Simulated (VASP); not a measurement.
# SnC2 (I4/mmm) in VASP: notebook

The runs below take SnC2 through single point, with PBE.

All numbers are computed with VASP 6.6.1; they aren't measurements. Logs are shortened: lines on timing, memory, paths and dates and some standing lists are left out, and cuts for length are marked.

### Step 1. The cell of the first run

Symmetry: I4/mmm, No. 139, tetragonal system. The conventional cell has a = 4.064 Å, b = 4.064 Å, c = 6.594 Å, α = 90.00°, β = 90.00°, γ = 90.00°. Sn (site symmetry 4/mmm) has 10 C at 2.66 to 2.94 Å within 3.5 Å. C (site symmetry 4mm) has 1 C at 1.27 Å within 1.7 Å.

### Step 2. Single point, PBE

File INCAR:

```
PREC     = Accurate       # precision mode
ENCUT    = 600            # plane-wave cutoff, eV
EDIFF    = 1E-6           # SCF threshold, eV
ISMEAR   = 0              # smearing method
SIGMA    = 0.2            # smearing width, eV
LREAL    = False          # projectors in reciprocal space
LASPH    = True           # aspherical terms in the spheres
NELM     = 120            # most SCF steps
ALGO     = Normal         # electronic algorithm
ISIF     = 2              # what is computed and relaxed
LWAVE    = False          # write WAVECAR
LCHARG   = False          # write CHGCAR
GGA      = PE             # functional
NBANDS   = 18             # bands
GGA_COMPAT= False
```

File KPOINTS:

```
Automatic mesh
0
Gamma
  7 7 7
```

File POSCAR:

```
SnC2
1.0
   -2.0319440769      2.0319440769      3.2970938135
    2.0319440769     -2.0319440769      3.2970938135
    2.0319440769      2.0319440769     -3.2970938135
Sn C
1 2
Direct
    0.0000000000      0.0000000000      0.0000000000
    0.4037190119      0.4037190119      0.0000000000
    0.5962809881      0.5962809881      0.0000000000
```

Potentials or basis: VASP PAW PBE potentials, release 64 (Sn_d, C).

Started as:

```
cat potpaw_PBE.64/Sn_d/POTCAR potpaw_PBE.64/C/POTCAR > POTCAR
mpirun -np 1 vasp_std > vasp.out
```

OUTCAR:

```text
PREC = Accurate
   ENCUT = 600
   EDIFF = 1E-6
   ISMEAR = 0
   LREAL = False
   LASPH = True
   NELM = 120
   ISIF = 2
   GGA = PE

 ion  position               nearest neighbor table
   1  0.000  0.000  0.000-   2 2.66   3 2.66
   2  0.404  0.404  0.000-   3 1.27   1 2.66
   3  0.596  0.596  0.000-   2 1.27   1 2.66

  LATTYP: Found a body centered tetragonal cell.
 ALAT       =     4.0638881538
 C/A-ratio  =     1.6226301949

  Lattice vectors:

 A1 = (  -2.0319440769,   2.0319440769,   3.2970938135)
 A2 = (   2.0319440769,  -2.0319440769,   3.2970938135)
 A3 = (   2.0319440769,   2.0319440769,  -3.2970938135)

Analysis of symmetry for initial positions (statically):
=====================================================================
 Subroutine PRICEL returns:
 Original cell was already a primitive cell.

 Routine SETGRP: Setting up the symmetry group for a
 body centered tetragonal supercell.

 Subroutine GETGRP returns: Found 16 space group operations
 (whereof 16 operations were pure point group operations)
 out of a pool of 16 trial point group operations.

The static configuration has the point symmetry D_4h.

Analysis of symmetry for dynamics (positions and initial velocities):
=====================================================================
 Subroutine PRICEL returns:
 Original cell was already a primitive cell.

 Routine SETGRP: Setting up the symmetry group for a
 body centered tetragonal supercell.

 Subroutine GETGRP returns: Found 16 space group operations
 (whereof 16 operations were pure point group operations)
 out of a pool of 16 trial point group operations.

The dynamic configuration has the point symmetry D_4h.

 Subroutine INISYM returns: Found 16 space group operations
 (whereof 16 operations are pure point group operations),
 and found     1 'primitive' translations

----------------------------------------------------------------------------------------

                                     Primitive cell

  volume of cell :      54.4521

  direct lattice vectors                    reciprocal lattice vectors
    -2.031944077  2.031944077  3.297093814     0.000000000  0.246069764  0.151648703
     2.031944077 -2.031944077  3.297093814     0.246069764  0.000000000  0.151648703
     2.031944077  2.031944077 -3.297093814     0.246069764  0.246069764  0.000000000

  length of vectors
     4.373605044  4.373605044  4.373605044     0.289046117  0.289046117  0.347995198

  position of ions in fractional coordinates (direct lattice)
     0.000000000  0.000000000  0.000000000
     0.403719012  0.403719012  0.000000000
     0.596280988  0.596280988  0.000000000

  ion indices of the primitive-cell ions
   primitive index   ion index
                 1           1
                 2           2
                 3           3

----------------------------------------------------------------------------------------

 KPOINTS: Automatic mesh

Automatic generation of k-mesh.
 Grid dimensions read from file:
 generate k-points for:    7    7    7

 Generating k-lattice:

  Cartesian coordinates                     Fractional coordinates (reciprocal lattice)
     0.000000000  0.035152823  0.021664100     0.142857143 -0.000000000  0.000000000
     0.035152823  0.000000000  0.021664100    -0.000000000  0.142857143  0.000000000
     0.035152823  0.035152823  0.000000000     0.000000000  0.000000000  0.142857143

  Length of vectors
     0.041292302  0.041292302  0.049713600

  Shift w.r.t. Gamma in fractional coordinates (k-lattice)
     0.000000000  0.000000000  0.000000000

 Subroutine IBZKPT returns following result:
 ===========================================

 Found     40 irreducible k-points:

 Following reciprocal coordinates:
            Coordinates               Weight
  0.000000  0.000000  0.000000      1.000000
  0.142857  0.000000 -0.000000      8.000000
  0.285714  0.000000  0.000000      8.000000
  0.428571  0.000000 -0.000000      8.000000
  0.142857  0.142857 -0.000000      8.000000
  0.285714  0.142857 -0.000000     16.000000
[... 16 lines left out ...]
 -0.142857  0.285714  0.142857      8.000000
 -0.428571  0.428571  0.142857      8.000000
 [... further k-points ...]
   k-points           NKPTS =     40   k-points in BZ     NKDIM =     40   number of bands    NBANDS=     18
   number of dos      NEDOS =    301   number of ions     NIONS =      3
   total plane-waves  NPLWV =  46656
   dimension x,y,z NGX =    36 NGY =   36 NGZ =   36
   dimension x,y,z NGXF=    72 NGYF=   72 NGZF=   72
   ions per type =               1   2
   NGX,Y,Z   is equivalent  to a cutoff of  13.68, 13.68, 13.68 a.u.
   NGXF,Y,Z  is equivalent  to a cutoff of  27.37, 27.37, 27.37 a.u.
 SYSTEM =  unknown system
   PREC   = accura    normal or accurate (medium, high low for compatibility)
   ISTART =      0    job   : 0-new  1-cont  2-samecut
   ICHARG =      2    charge: 1-file 2-atom 10-const
   ISPIN  =      1    spin polarized calculation?
   LNONCOLLINEAR =      F non collinear calculations
   LSORBIT =      F    spin-orbit coupling
   LASPH  =      T    aspherical Exc in radial PAW
   ENCUT  =  600.0 eV  44.10 Ry    6.64 a.u.   8.74  8.74  8.74*2*pi/ulx,y,z
   NELM   =    120;   NELMIN=  2; NELMDL= -5     # of ELM steps
   EDIFF  = 0.1E-05   stopping-criterion for ELM
   LREAL  =      F    real-space projection
[... 7 lines left out ...]
   TEBEG  =    0.0;   TEEND  =   0.0 temperature during run
   PSTRESS=    0.0 pullay stress
   NELECT =      22.0000    total number of electrons
   NUPDOWN=      -1.0000    fix difference up-down
   EMIN   =  10.00;   EMAX   =-10.00  energy-range for DOS
   EFERMI =   0.00;   METHOD = LEGACY
   ISMEAR =     0;   SIGMA  =   0.20  broadening in eV -4-tet -1-fermi 0-gaus
   EFERMI_NEDOS =   21; number of points for ismear=-14 and -15
   IALGO  =     38    algorithm
   IMIX   =      4    mixing-type and parameters
     AMIX     =   0.40;   BMIX     =  1.00
     AMIX_MAG =   1.60;   BMIX_MAG =  1.00
  volume/ion in A,a.u.               =      18.15       122.49
  Fermi-wavevector in a.u.,A,eV,Ry     =   1.210257  2.287053 19.928739  1.464721
  Thomas-Fermi vector in A             =   2.345809
   LORBIT       =      0    0 simple, 1 ext, 2 COOP (PROOUT), +10 PAW based schemes
   GGA     = PE    functional components
   LHFCALC =     F    Hartree Fock is set to
   AEXX    =    0.0000 exact exchange contribution
   IVDW    =     0    specifies the selected vdW correction
   LEPSILON=     F    determine dielectric tensor
   LRPA    =     F    only Hartree local field effects (RPA)
 non-spin polarized calculation
 Gauss-broadening in eV      SIGMA  =   0.20
  energy-cutoff  :      600.00
  volume of cell :       54.45
 maximum number of plane-waves:      1865
   NGX = 17   NGY = 17   NGZ = 17

 number of electron      21.9999997 magnetization

 Free energy of the ion-electron system (eV)
  ---------------------------------------------------
  ext. energy  EPLUGINS =         0.00000000
  ---------------------------------------------------
  free energy    TOTEN  =       -18.19910516 eV

  energy without entropy =      -18.19909147  energy(sigma->0) =      -18.19909831

 E-fermi :   5.3148     XC(G=0):  -9.5163

 val. band max:        4.8545180765   @ k =  -0.1429   0.1429   0.1429
 cond. band min:       5.8043038654   @ k =   0.4286   0.0000  -0.0000
 fundamental gap:      0.9497857889
 Fermi energy:         5.3147571547

 k-point     1 :       0.0000    0.0000    0.0000
  band No.  band energies     occupation
      1     -16.8669      2.00000
      2     -16.8385      2.00000
      3     -16.7943      2.00000
      4     -16.7943      2.00000
      5     -16.7683      2.00000
      6     -10.0403      2.00000
[... 10 lines left out ...]
     17      11.6823      0.00000
     18      13.5117      0.00000

 k-point     2 :       0.1429    0.0000   -0.0000
  band No.  band energies     occupation
      1     -16.8643      2.00000
      2     -16.8400      2.00000
      3     -16.7944      2.00000
      4     -16.7929      2.00000
      5     -16.7675      2.00000
      6      -9.9648      2.00000
[... 10 lines left out ...]
     17      12.0649      0.00000
     18      14.3911      0.00000

 k-point     3 :       0.2857    0.0000    0.0000
  band No.  band energies     occupation
      1     -16.8588      2.00000
      2     -16.8435      2.00000
      3     -16.7949      2.00000
      4     -16.7899      2.00000
      5     -16.7651      2.00000
      6      -9.7847      2.00000
[... 10 lines left out ...]
     17      12.8230      0.00000
     18      15.4196      0.00000

 k-point     4 :       0.4286    0.0000   -0.0000
  band No.  band energies     occupation
      1     -16.8547      2.00000
      2     -16.8464      2.00000
      3     -16.7957      2.00000
      4     -16.7873      2.00000
      5     -16.7625      2.00000
      6      -9.6274      2.00000
[... 10 lines left out ...]
     17      13.0401      0.00000
     18      15.5357      0.00000

 k-point     5 :       0.1429    0.1429   -0.0000
  band No.  band energies     occupation
      1     -16.8619      2.00000
      2     -16.8417      2.00000
      3     -16.7933      2.00000
      4     -16.7915      2.00000
      5     -16.7674      2.00000
      6      -9.8610      2.00000
[... 10 lines left out ...]
     17      12.3211      0.00000
     18      15.5892      0.00000

 k-point     6 :       0.2857    0.1429   -0.0000
  band No.  band energies     occupation
      1     -16.8561      2.00000
      2     -16.8462      2.00000
      3     -16.7933      2.00000
      4     -16.7895      2.00000
      5     -16.7652      2.00000
      6      -9.6850      2.00000
[... 10 lines left out ...]
     17      13.0786      0.00000
     18      15.0321      0.00000

 k-point     7 :       0.4286    0.1429    0.0000
  band No.  band energies     occupation
      1     -16.8515      2.00000
      2     -16.8499      2.00000
      3     -16.7948      2.00000
      4     -16.7879      2.00000
      5     -16.7624      2.00000
      6      -9.5682      2.00000
[... 10 lines left out ...]
     17      13.3911      0.00000
     18      15.5130      0.00000

 k-point     8 :      -0.4286    0.1429    0.0000
  band No.  band energies     occupation
      1     -16.8511      2.00000
      2     -16.8501      2.00000
      3     -16.7961      2.00000
      4     -16.7885      2.00000
      5     -16.7616      2.00000
      6      -9.6121      2.00000
[... 10 lines left out ...]
     17      13.9178      0.00000
     18      15.9446      0.00000
[... 229 lines left out ...]
     17      13.6928      0.00000
     18      14.7803      0.00000

 k-point    20 :       0.2857    0.2857    0.1429
  band No.  band energies     occupation
      1     -16.8645      2.00000
      2     -16.8381      2.00000
      3     -16.7952      2.00000
      4     -16.7914      2.00000
      5     -16.7581      2.00000
      6      -9.4271      2.00000
[... 10 lines left out ...]
     17      15.7802      0.00000
     18      15.7917      0.00000

 k-point    21 :       0.4286    0.2857    0.1429
  band No.  band energies     occupation
      1     -16.8649      2.00000
      2     -16.8380      2.00000
      3     -16.7987      2.00000
      4     -16.7883      2.00000
      5     -16.7577      2.00000
      6      -9.4385      2.00000
[... 10 lines left out ...]
     17      15.6047      0.00000
     18      16.2657      0.00000

 k-point    22 :      -0.2857    0.2857    0.1429
  band No.  band energies     occupation
      1     -16.8511      2.00000
      2     -16.8501      2.00000
      3     -16.7972      2.00000
      4     -16.7879      2.00000
      5     -16.7618      2.00000
      6      -9.6327      2.00000
[... 10 lines left out ...]
     17      15.3132      0.00000
     18      15.3570      0.00000

 k-point    23 :      -0.1429    0.2857    0.1429
  band No.  band energies     occupation
      1     -16.8544      2.00000
      2     -16.8464      2.00000
      3     -16.7957      2.00000
      4     -16.7885      2.00000
      5     -16.7627      2.00000
      6      -9.6674      2.00000
[... 10 lines left out ...]
     17      14.2035      0.00000
     18      15.5253      0.00000

 k-point    24 :      -0.4286    0.4286    0.1429
  band No.  band energies     occupation
      1     -16.8585      2.00000
      2     -16.8441      2.00000
      3     -16.7985      2.00000
      4     -16.7846      2.00000
      5     -16.7611      2.00000
      6      -9.4638      2.00000
[... 10 lines left out ...]
     17      15.9701      0.00000
     18      16.0474      0.00000

 [... further k-points ...]

------------------------ aborting loop because EDIFF is reached ----------------------------------------

  FORCE on cell =-STRESS in cart. coord.  units (eV):
  Direction    XX          YY          ZZ          XY          YZ          ZX
  --------------------------------------------------------------------------------------
  -------------------------------------------------------------------------------------
  Total        0.0407958      0.0407958      0.1432570      0.0000000      0.0000000      0.0000000
  in kB        1.2003604      1.2003604      4.2151353      0.0000000      0.0000000      0.0000000
  external PRESSURE =       2.2052854 kB  Pullay stress =       0.0000000 kB

 VOLUME and BASIS-vectors are now :
 -----------------------------------------------------------------------------
  energy-cutoff  :      600.00
  volume of cell :       54.45
      direct lattice vectors                 reciprocal lattice vectors
    -2.031944077  2.031944077  3.297093814     0.000000000  0.246069764  0.151648703
     2.031944077 -2.031944077  3.297093814     0.246069764  0.000000000  0.151648703
     2.031944077  2.031944077 -3.297093814     0.246069764  0.246069764  0.000000000

 POSITION                                       TOTAL-FORCE (eV/Angst)
 -----------------------------------------------------------------------------------
      0.00000      0.00000      0.00000         0.000000      0.000000      0.000000
      0.00000      0.00000      2.66220         0.000000      0.000000     -0.116684
      0.00000      0.00000      3.93199        -0.000000     -0.000000      0.116684
 -----------------------------------------------------------------------------------
    total drift:                               -0.000000     -0.000000      0.000000

  FREE ENERGIE OF THE ION-ELECTRON SYSTEM (eV)
  ---------------------------------------------------
  free  energy   TOTEN  =       -18.1991051632 eV

  energy  without entropy=      -18.1990914661  energy(sigma->0) =      -18.19909831
```

It took 39 s on 1 thread of Intel Xeon 8481C, shared host; peak memory 0.22 GiB.

What came out:

| Quantity | Value |
| --- | --- |
| Free energy | -18.1991 eV |
| Pressure | 0.2 GPa |
| Largest force | 0.117 eV/Å |
| Band gap on the k mesh | 0.95 eV (least direct gap 1.58 eV) |

Forces in eV/Å, atoms in the order of the input:
```
Sn   0.000  0.000  0.000
C    0.000  0.000 -0.117
C    0.000  0.000  0.117
```

Levels at points of the mesh, in eV from the valence-band top:
```csv
k point,band 9,band 10,band 11,band 12,band 13,band 14
"(0.00, 0.00, 0.00)",-3.30,-3.30,-0.36,2.72,2.72,2.89
```

Caveat: spin-orbit coupling is left out, which moves the levels of the heavy elements. A k mesh can miss the band edges.

### Step 3. Single point, PBE

This run uses another cell than the first one, of 18.10 Å³/atom.

File INCAR:

```
SYSTEM = SnC2
  PREC = Accurate
  ENCUT = 600
  EDIFF = 1E-6
  ISMEAR = 0
  SIGMA = 0.2
  LREAL = .FALSE.
  LASPH = .TRUE.
  NELM = 120
  ALGO = Normal
  ISIF = 2
  LWAVE = .FALSE.
  LCHARG = .TRUE.
  GGA = PE
  LELF = .TRUE.
  LVHAR = .TRUE.
  NBANDS = 18
  GGA_COMPAT = .FALSE.
```

File KPOINTS:

```
regular mesh
0
G
  8 8 8
  0 0 0
```

File POSCAR:

```
SnC2
1.0
   -2.0289708296      2.0289708296      3.2980769026
    2.0289708296     -2.0289708296      3.2980769026
    2.0289708296      2.0289708296     -3.2980769026
Sn C
1 2
Direct
    0.0000000000      0.0000000000      0.0000000000
    0.5962545803      0.5962545803      0.0000000000
    0.4037454197      0.4037454197      0.0000000000
```

Potentials or basis: VASP PAW PBE potentials, release 64 (Sn_d, C).

Started as:

```
cat potpaw_PBE.64/Sn_d/POTCAR potpaw_PBE.64/C/POTCAR > POTCAR
mpirun -np 1 vasp_std > vasp.out
```

OUTCAR:

```text
SYSTEM = SnC2
   PREC = Accurate
   ENCUT = 600
   EDIFF = 1E-6
   ISMEAR = 0
   LREAL = .FALSE.
   LASPH = .TRUE.
   NELM = 120
   ISIF = 2
   GGA = PE

 ion  position               nearest neighbor table
   1  0.000  0.000  0.000-   2 2.66   3 2.66
   2  0.596  0.596  0.000-   3 1.27   1 2.66
   3  0.404  0.404  0.000-   2 1.27   1 2.66

  LATTYP: Found a body centered tetragonal cell.
 ALAT       =     4.0579416592
 C/A-ratio  =     1.6254925179

  Lattice vectors:
[... 695 lines left out ...]

  FORCE on cell =-STRESS in cart. coord.  units (eV):
  Direction    XX          YY          ZZ          XY          YZ          ZX
  --------------------------------------------------------------------------------------
  -------------------------------------------------------------------------------------
  Total        0.1005016      0.1005016      0.1340235      0.0000000      0.0000000      0.0000000
  in kB        2.9649066      2.9649066      3.9538414      0.0000000      0.0000000      0.0000000
  external PRESSURE =       3.2945515 kB  Pullay stress =       0.0000000 kB

 VOLUME and BASIS-vectors are now :
 -----------------------------------------------------------------------------
  energy-cutoff  :      600.00
  volume of cell :       54.31
      direct lattice vectors                 reciprocal lattice vectors
    -2.028970830  2.028970830  3.298076903     0.000000000  0.246430354  0.151603499
     2.028970830 -2.028970830  3.298076903     0.246430354  0.000000000  0.151603499
     2.028970830  2.028970830 -3.298076903     0.246430354  0.246430354  0.000000000

 POSITION                                       TOTAL-FORCE (eV/Angst)
 -----------------------------------------------------------------------------------
      0.00000      0.00000      0.00000        -0.000000     -0.000000     -0.000000
      0.00000      0.00000      3.93299        -0.000000     -0.000000      0.116108
      0.00000      0.00000      2.66317         0.000000      0.000000     -0.116108
 -----------------------------------------------------------------------------------
    total drift:                               -0.000000     -0.000000      0.000000

  FREE ENERGIE OF THE ION-ELECTRON SYSTEM (eV)
  ---------------------------------------------------
  free  energy   TOTEN  =       -18.1989372656 eV

  energy  without entropy=      -18.1989195231  energy(sigma->0) =      -18.19892839
```

stdout:

```text
POSCAR found type information on POSCAR SnC
 POSCAR found :  2 types and       3 ions
 scaLAPACK will be used
 LDA part: xc-table for (Slater+PW92), standard interpolation
 POSCAR, INCAR and KPOINTS ok, starting setup
 FFT: planning ... GRIDC
 FFT: planning ... GRID_SOFT
 FFT: planning ... GRID
 WAVECAR not read
 entering main loop
```

Wall time 36 s (1 thread of Intel Xeon 8481C, shared host); peak memory 0.24 GiB.

Results:

```yaml
Free_energy: -18.1989 eV
Pressure: 0.3 GPa
Largest_force: 0.116 eV/Å
Band_gap_on_the_k_mesh: 0.86 eV (least direct gap 1.66 eV)
```

Forces on the atoms (eV/Å):
```
Sn   0.000  0.000  0.000
C    0.000  0.000  0.116
C    0.000  0.000 -0.116
```

Levels at points of the mesh, in eV from the valence-band top:
```csv
k point,band 8,band 9,band 10,band 11,band 12,band 13,band 14,band 15
"(0.00, 0.00, 0.00)",-4.64,-3.27,-3.27,-0.32,2.75,2.75,2.91,4.44
"(0.50, 0.00, 0.00)",-4.33,-4.03,-3.13,-0.86,0.86,1.95,2.57,4.86
"(0.50, 0.50, 0.00)",-5.71,-5.63,-4.34,-1.00,0.99,3.91,4.08,4.10
"(0.50, 0.50, 0.50)",-6.03,-4.16,-4.16,-1.55,4.45,4.68,4.82,4.82
```

Caveat: spin-orbit coupling is left out, which moves the levels of the heavy elements. A k mesh can miss the band edges.
